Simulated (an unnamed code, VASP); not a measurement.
# Sc in VASP and in the unnamed code

File INCAR:

```
PREC = Accurate
ENCUT = 520
EDIFF = 1E-7
ISMEAR = -1
SIGMA = 0.05
LREAL = F
LASPH = T
NELM = 100
ALGO = Normal
ISIF = 2
LWAVE = F
LCHARG = T
LDIPOL = T
IDIPOL = 3
DIPOL = 0.5 0.5 0.500
GGA = PS
LELF = T
LVHAR = T
LVACPOTAV = T
NBANDS = 42
```

File KPOINTS:

```
Automatic mesh
0
Gamma
  13 13 1
```

The input POSCAR:

```
Sc
1.0
    3.2186714418      0.0000000000      0.0000000000
    0.0000000000      3.2186714418      0.0000000000
    0.0000000000      0.0000000000     18.0550000000
Sc
6
Direct
    0.2500000000      0.2500000000      0.1938524313
    0.7500000000      0.7500000000      0.3105842469
    0.2500000000      0.2500000000      0.4376733390
    0.7500000000      0.7500000000      0.5623266613
    0.2500000000      0.2500000000      0.6894157236
    0.7500000000      0.7500000000      0.8061475687
```

Input for the unnamed code:

```yaml
crystal:
  lattice:
    - [3.2186714418, 0.0, 0.0]
    - [0.0, 3.2186714418, 0.0]
    - [0.0, 0.0, 18.055]
  atoms:
    - { symbol: Sc, position: [0.25, 0.25, 0.1938524313] }
    - { symbol: Sc, position: [0.75, 0.75, 0.3105842469] }
    - { symbol: Sc, position: [0.25, 0.25, 0.437673339] }
    - { symbol: Sc, position: [0.75, 0.75, 0.5623266613] }
    - { symbol: Sc, position: [0.25, 0.25, 0.6894157236] }
    - { symbol: Sc, position: [0.75, 0.75, 0.8061475687] }
kpoints:
  mp_grid: { grid: [13, 13, 1] }
scf:
  occupations: { method: fermi_dirac, width: 0.05 }
hamiltonian:
  xc: pbesol
  pseudopotentials: { kind: all_electron, lapw: { basis_error: 0.001 } }
output:
  forces: true
  stress: true
  eigenvalues: true
efield:
  axis: 3
  amplitude: 0
  dipole_correction: true
```

Alike in both runs: task single point; functional PBEsol; k mesh 13 × 13 × 1; occupations fermi-dirac, width 0.05 eV; no spin polarisation.

|  | VASP | unnamed code |
| --- | --- | --- |
| version | VASP 6.6.1 | unnamed code |
| potentials or method | VASP PAW PBE potentials, release 64 (Sc_sv), cutoff 520 eV | all-electron LAPW, scalar-relativistic |

|  | VASP | unnamed code | unnamed code less VASP |
| --- | --- | --- | --- |
| rms of the force components (eV/Å) | 0.019 | 0.016 | -0.0029 |

VASP's potentials were made for PBE, not for PBEsol. Atom by atom the forces differ by 0.003 eV/Å (rms over components). The unnamed code ran all-electron here, and VASP with PAW potentials. The unnamed code's warnings: vacuum below fermi, vacuum density over bound.

Time and hardware:

|  | VASP | unnamed code |
| --- | --- | --- |
| wall time | not given | 58 s |
| run on | 1 core | 2 threads |
| processor | Intel Xeon 6975P-C (Granite Rapids) | Arm Neoverse V1 |
| launch command | `mpirun -np 1 vasp_std > vasp.out` | `dft run input.yaml --threads 2 --pin off --max-ram 4096MiB --backend cpu --events-out ev --progress --plain --runs-dir out` |

Each time is that of a single run on a host shared with other jobs, which can slow it. A time includes anything else that the run computed. The unnamed code was a development build.
